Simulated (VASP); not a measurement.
# Pt (P6_3/mmc) in VASP: further runs

Runs on Pt. Level: PBE. Tasks: relaxation of cell and atoms.

All numbers are computed with VASP 6.6.1; they aren't measurements. Logs are shortened: lines on timing, memory, paths and dates and some standing lists are left out, and cuts for length are marked.

### Step 1. The cell of the first run

It takes space group P6_3/mmc (No. 194, hexagonal). The conventional cell has a = 2.477 Å, b = 2.477 Å, c = 4.012 Å, α = 90.00°, β = 90.00°, γ = 120.00°. Pt (site symmetry -6m2) has 12 Pt at 2.46 to 2.48 Å within 3.3 Å.

This isn't the form of Pt at room conditions, which is fcc.

### Step 2. Relaxation of cell and atoms, PBE, target pressure 260 GPa, at which the enthalpy is minimised

INCAR reads:

```
SYSTEM = Pt
ALGO = Normal
EDIFF = 1E-6
EDIFFG = -0.005
ENCUT = 600
GGA = PE
IBRION = 2
ISIF = 3
ISMEAR = -1
LASPH = .TRUE.
LCHARG = .FALSE.
LREAL = .FALSE.
LWAVE = .FALSE.
NELM = 80
NSW = 60
PREC = Accurate
PSTRESS = 2600.0
SIGMA = 0.05
```

KPOINTS reads:

```
k-points
0
G
  18 18 10
  0 0 0
```

POSCAR reads:

```
Pt
1.0
    2.4765034666      0.0000000000      0.0000000000
   -1.2382517333      2.1447149146      0.0000000000
    0.0000000000      0.0000000000      4.0119356158
Pt
2
Direct
    0.3333333333      0.6666666667      0.2500000000
    0.6666666667      0.3333333333      0.7500000000
```

Potentials or basis: VASP PAW PBE potentials, release 64 (Pt).

Run with:

```
> cat potpaw_PBE.64/Pt/POTCAR > POTCAR
> mpirun -np 1 vasp_std > vasp.out
```

OUTCAR:

```text
SYSTEM = Pt
   EDIFF = 1E-6
   EDIFFG = -0.005
   ENCUT = 600
   GGA = PE
   IBRION = 2
   ISIF = 3
   ISMEAR = -1
   LASPH = .TRUE.
   LREAL = .FALSE.
   NELM = 80
   NSW = 60
   PREC = Accurate
   PSTRESS = 2600.0

 ion  position               nearest neighbor table
   1  0.333  0.667  0.250-   2 2.46   2 2.46   2 2.46   2 2.46   2 2.46   2 2.46
   2  0.667  0.333  0.750-   1 2.46   1 2.46   1 2.46   1 2.46   1 2.46   1 2.46

  LATTYP: Found a hexagonal cell.
 ALAT       =     2.4765034666
 C/A-ratio  =     1.6200000000

  Lattice vectors:

 A1 = (   2.4765034666,   0.0000000000,   0.0000000000)
 A2 = (  -1.2382517333,   2.1447149146,   0.0000000000)
 A3 = (   0.0000000000,   0.0000000000,   4.0119356158)

Analysis of symmetry for initial positions (statically):
=====================================================================
 Subroutine PRICEL returns:
 Original cell was already a primitive cell.

 Routine SETGRP: Setting up the symmetry group for a
 hexagonal supercell.

 Subroutine GETGRP returns: Found 24 space group operations
 (whereof 12 operations were pure point group operations)
 out of a pool of 24 trial point group operations.

The static configuration has the point symmetry D_3d.
 The point group associated with its full space group is D_6h.

Analysis of symmetry for dynamics (positions and initial velocities):
=====================================================================
 Subroutine PRICEL returns:
 Original cell was already a primitive cell.

 Routine SETGRP: Setting up the symmetry group for a
 hexagonal supercell.

 Subroutine GETGRP returns: Found 24 space group operations
 (whereof 12 operations were pure point group operations)
 out of a pool of 24 trial point group operations.

The dynamic configuration has the point symmetry D_3d.
 The point group associated with its full space group is D_6h.

 Subroutine INISYM returns: Found 24 space group operations
 (whereof 12 operations are pure point group operations),
 and found     1 'primitive' translations

----------------------------------------------------------------------------------------

                                     Primitive cell

  volume of cell :      21.3090

  direct lattice vectors                    reciprocal lattice vectors
     2.476503467  0.000000000  0.000000000     0.403795114  0.233131218  0.000000000
    -1.238251733  2.144714915  0.000000000     0.000000000  0.466262436  0.000000000
     0.000000000  0.000000000  4.011935616     0.000000000  0.000000000  0.249256243

  length of vectors
     2.476503467  2.476503467  4.011935616     0.466262436  0.466262436  0.249256243

  position of ions in fractional coordinates (direct lattice)
     0.333333333  0.666666667  0.250000000
     0.666666667  0.333333333  0.750000000

  ion indices of the primitive-cell ions
   primitive index   ion index
                 1           1
                 2           2

----------------------------------------------------------------------------------------

 KPOINTS: k-points

Automatic generation of k-mesh.
 Grid dimensions read from file:
 generate k-points for:   18   18   10

 Generating k-lattice:

  Cartesian coordinates                     Fractional coordinates (reciprocal lattice)
     0.022433062  0.012951734  0.000000000     0.055555556  0.000000000  0.000000000
     0.000000000  0.025903469  0.000000000     0.000000000  0.055555556  0.000000000
     0.000000000  0.000000000  0.024925624     0.000000000  0.000000000  0.100000000

  Length of vectors
     0.025903469  0.025903469  0.024925624

  Shift w.r.t. Gamma in fractional coordinates (k-lattice)
     0.000000000  0.000000000  0.000000000

 Subroutine IBZKPT returns following result:
 ===========================================

 Found    222 irreducible k-points:

 Following reciprocal coordinates:
            Coordinates               Weight
  0.000000  0.000000  0.000000      1.000000
  0.055556  0.000000  0.000000      6.000000
  0.111111  0.000000  0.000000      6.000000
  0.166667  0.000000  0.000000      6.000000
  0.222222  0.000000  0.000000      6.000000
  0.277778 -0.000000  0.000000      6.000000
[... 16 lines left out ...]
  0.333333  0.111111  0.000000     12.000000
  0.388889  0.111111  0.000000     12.000000
 [... further k-points ...]
   k-points           NKPTS =    222   k-points in BZ     NKDIM =    222   number of bands    NBANDS=     14
   number of dos      NEDOS =    301   number of ions     NIONS =      2
   total plane-waves  NPLWV =  12800
   dimension x,y,z NGX =    20 NGY =   20 NGZ =   32
   dimension x,y,z NGXF=    40 NGYF=   40 NGZF=   64
   ions per type =               2
   NGX,Y,Z   is equivalent  to a cutoff of  13.43, 13.43, 13.26 a.u.
   NGXF,Y,Z  is equivalent  to a cutoff of  26.85, 26.85, 26.52 a.u.
 SYSTEM =  Pt
   PREC   = accura    normal or accurate (medium, high low for compatibility)
   ISTART =      0    job   : 0-new  1-cont  2-samecut
   ICHARG =      2    charge: 1-file 2-atom 10-const
   ISPIN  =      1    spin polarized calculation?
   LNONCOLLINEAR =      F non collinear calculations
   LSORBIT =      F    spin-orbit coupling
   LASPH  =      T    aspherical Exc in radial PAW
   ENCUT  =  600.0 eV  44.10 Ry    6.64 a.u.   4.95  4.95  8.01*2*pi/ulx,y,z
   NELM   =     80;   NELMIN=  2; NELMDL= -5     # of ELM steps
   EDIFF  = 0.1E-05   stopping-criterion for ELM
   LREAL  =      F    real-space projection
   EDIFFG = -.5E-02   stopping-criterion for IOM
   NSW    =     60    number of steps for IOM
   IBRION =      2    ionic relax: 0-MD 1-quasi-New 2-CG
   NFREE  =      1    steps in history (QN), initial steepest desc. (CG)
   ISIF   =      3    stress and relaxation
   ISYM   =      2    0-nonsym 1-usesym 2-fastsym
   POTIM  = 0.5000    time-step for ionic-motion
   TEBEG  =    0.0;   TEEND  =   0.0 temperature during run
   PSTRESS= 2600.0 pullay stress
   NELECT =      20.0000    total number of electrons
   NUPDOWN=      -1.0000    fix difference up-down
   EMIN   =  10.00;   EMAX   =-10.00  energy-range for DOS
   EFERMI =   0.00;   METHOD = LEGACY
   ISMEAR =    -1;   SIGMA  =   0.05  broadening in eV -4-tet -1-fermi 0-gaus
   EFERMI_NEDOS =   21; number of points for ismear=-14 and -15
   IALGO  =     38    algorithm
   IMIX   =      4    mixing-type and parameters
     AMIX     =   0.40;   BMIX     =  1.00
     AMIX_MAG =   1.60;   BMIX_MAG =  1.00
  volume/ion in A,a.u.               =      10.65        71.90
  Fermi-wavevector in a.u.,A,eV,Ry     =   1.602866  3.028978 34.955828  2.569181
  Thomas-Fermi vector in A             =   2.699620
   LORBIT       =      0    0 simple, 1 ext, 2 COOP (PROOUT), +10 PAW based schemes
   GGA     = PE    functional components
   LHFCALC =     F    Hartree Fock is set to
   AEXX    =    0.0000 exact exchange contribution
   IVDW    =     0    specifies the selected vdW correction
   LEPSILON=     F    determine dielectric tensor
   LRPA    =     F    only Hartree local field effects (RPA)
 conjugate gradient relaxation of ions
 non-spin polarized calculation
  energy-cutoff  :      600.00
  volume of cell :       21.31
 maximum number of plane-waves:       738
 NGX is ok and might be reduce to    20

--------------------------------------- Ionic step        1  -------------------------------------------

 number of electron      20.0000002 magnetization

 Free energy of the ion-electron system (eV)
  ---------------------------------------------------
  ext. energy  EPLUGINS =         0.00000000
  ---------------------------------------------------
  free energy    TOTEN  =        -6.37797242 eV

  energy without entropy =       -6.35740605  energy(sigma->0) =       -6.36768923

------------------------ aborting loop because EDIFF is reached ----------------------------------------

  FORCE on cell =-STRESS in cart. coord.  units (eV):
  Direction    XX          YY          ZZ          XY          YZ          ZX
  --------------------------------------------------------------------------------------
  -------------------------------------------------------------------------------------
  Total       34.1277683     34.1277683     38.2824748     -0.0000000     -0.0000000      0.0000000
  in kB     2565.9961801   2565.9961801   2878.3799500     -0.0000000     -0.0000000      0.0000000
  external PRESSURE =      70.1241034 kB  Pullay stress =    2600.0000000 kB
[... 251 lines left out ...]
  enthalpy is  TOTEN    =        28.1520717898 eV   P V=       34.4742903568

--------------------------------------- Ionic step        8  -------------------------------------------

 number of electron      19.9999999 magnetization

 Free energy of the ion-electron system (eV)
  ---------------------------------------------------
  ext. energy  EPLUGINS =         0.00000000
  ---------------------------------------------------
  free energy    TOTEN  =        -6.60317724 eV

  energy without entropy =       -6.58417080  energy(sigma->0) =       -6.59367402

 E-fermi :  19.2029     XC(G=0): -15.6190

 val. band max:       19.1911800397   @ k =   0.3333   0.0556   0.4000
 cond. band min:      19.2119540106   @ k =   0.3889   0.0556   0.2000
 fundamental gap:      0.0207739709
 Fermi energy:        19.2029261127

 k-point     1 :       0.0000    0.0000    0.0000
  band No.  band energies     occupation
      1       4.5938      2.00000
      2       7.3882      2.00000
      3      12.2681      2.00000
      4      12.8357      2.00000
      5      12.8357      2.00000
      6      13.6505      2.00000
      7      13.6505      2.00000
      8      15.3856      2.00000
      9      15.3856      2.00000
     10      17.0311      2.00000
     11      18.6839      1.99994
     12      18.6839      1.99994
     13      27.5875      0.00000
     14      32.4902      0.00000
[... 375 lines left out ...]
 k-point    24 :       0.3889    0.1111    0.0000
  band No.  band energies     occupation
      1       8.3529      2.00000
      2       8.8980      2.00000
      3       8.9419      2.00000
      4      12.5989      2.00000
      5      13.2179      2.00000
      6      13.2809      2.00000
      7      14.0001      2.00000
      8      18.4483      2.00000
      9      19.1031      1.76098
     10      19.2907      0.29448
     11      22.2356      0.00000
     12      26.4481      0.00000
     13      28.6133      0.00000
     14      30.5632      0.00000

 [... further k-points ...]
[... 5 lines left out ...]
  --------------------------------------------------------------------------------------
  -------------------------------------------------------------------------------------
  Total       34.7425488     34.7425488     34.7453236      0.0000000     -0.0000000      0.0000000
  in kB     2599.6433365   2599.6433363   2599.8509612      0.0000000     -0.0000000      0.0000000
  external PRESSURE =      -0.2874553 kB  Pullay stress =    2600.0000000 kB
[... 17 lines left out ...]
  FREE ENERGIE OF THE ION-ELECTRON SYSTEM (eV)
  ---------------------------------------------------
  free  energy   TOTEN  =        -6.6031772383 eV

  energy  without entropy=       -6.5841707957  energy(sigma->0) =       -6.59367402

  enthalpy is  TOTEN    =        28.1441381527 eV   P V=       34.7473153911

 reached required accuracy - stopping structural energy minimisation
```

Wall time 3 min (1 thread of Intel Xeon Platinum 8488C (Sapphire Rapids), shared host); peak memory 0.22 GiB.

What came out:

```yaml
Free_energy: -6.6032 eV
Relaxed_volume: 10.71 Å³/atom
Relaxed_cell: a = 2.449 Å, b = 2.449 Å, c = 4.122 Å, α = 90.00°, β = 90.00°, γ = 120.00°
Space_group_after_relaxing_to_0.1_Å: P6_3/mmc (No. 194)
Energy_change_on_relaxing_the_run_minimises_the_enthalpy: -112.6 meV/atom
Ionic_steps: 8
Pressure_after_relaxing: 260.0 GPa
Band_gap_on_the_k_mesh: zero (bands 10 and 11 overlap by 2.45 eV)
```

The path:
```
step  energy change (eV)  largest force (eV/Å)  pressure (GPa)  volume (Å³)
   1              0.0000                0.0000          267.01        21.31
   2             -1.8927                0.0000          193.20        22.71
   3             -0.6102                0.0000          244.64        21.66
   4              0.5934                0.0000          290.22        21.00
   5             -0.3469                0.0000          255.33        21.49
   6             -0.3403                0.0000          255.56        21.48
   7              0.0558                0.0000          270.61        21.24
   8             -0.2252                0.0000          259.97        21.41
```

Final structure:
```xyz
2
Lattice="2.4492 0.0000 0.0000 -1.2246 2.1210 0.0000 0.0000 0.0000 4.1219" Properties=species:S:1:pos:R:3 pbc="T T T"
Pt    0.0000    1.4140    1.0305
Pt    1.2246    0.7070    3.0914
```

Caveat: the cell is relaxed towards a set pressure, so the run minimises the enthalpy, not the energy; spin-orbit coupling is left out, which moves the levels of the heavy elements.

[end of part 1 of 2]

The gap in the log of VASP goes by the Fermi energy; the results here count the filled bands.